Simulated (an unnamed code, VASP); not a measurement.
**SiS2 in VASP and in the unnamed code**

```xyz
6
Lattice="-2.6997 2.6997 4.3798 2.6997 -2.6997 4.3798 2.6997 2.6997 -4.3798" Properties=species:S:1:pos:R:3 pbc="T T T"
Si    0.0000    0.0000    0.0000
Si    0.0000    2.6997    2.1899
S     1.2531    1.3498    1.0950
S    -1.3498    1.4466    3.2849
S     1.4466    1.3498    5.4748
S     4.0495    1.2531   -1.0950
```

Alike in both runs: functional PBE; dispersion D3(BJ); k mesh 6 × 6 × 6; occupations gaussian, width 0.02 eV; no spin polarisation.

The unnamed code relaxed the structure, and its values are those at the end. VASP's run is a single point on that final structure, the one shown.

|  | VASP | unnamed code |
| --- | --- | --- |
| version | VASP 6.6.1 | unnamed code |
| potentials or method | VASP PAW PBE potentials, release 64 (Si, S) | scalar-relativistic, plane waves, PAW |
| plane-wave cutoff (eV) | 500 | 420 |
| valence electrons in the cell | 32 | 32 |

The unnamed code gave:

```
gap on the k mesh at the Fermi level (eV) : 2.88
least direct gap on the mesh (eV)         : 2.99
pressure (GPa)                            : 0.0
rms of the force components (eV/Å)        : 0.000
```

Q: What did VASP give for the same quantities?

A: gap on the k mesh at the Fermi level (eV): 2.90; least direct gap on the mesh (eV): 3.01; pressure (GPa): -0.3; rms of the force components (eV/Å): 0.016.

Cost of the runs:

- unnamed code: 29 s of wall time on 1 thread of an Intel Xeon 6975P-C (Granite Rapids), started by `dft run input.yaml --threads 1 --pin off --max-ram 2560MiB --backend cpu --events-out ev --progress --plain --runs-dir out`.

Each run was timed once on a shared host, so it is rough. The unnamed code's time covers its whole relaxation, of 7 steps. The unnamed code was a development build. These times show the scale of the cost.
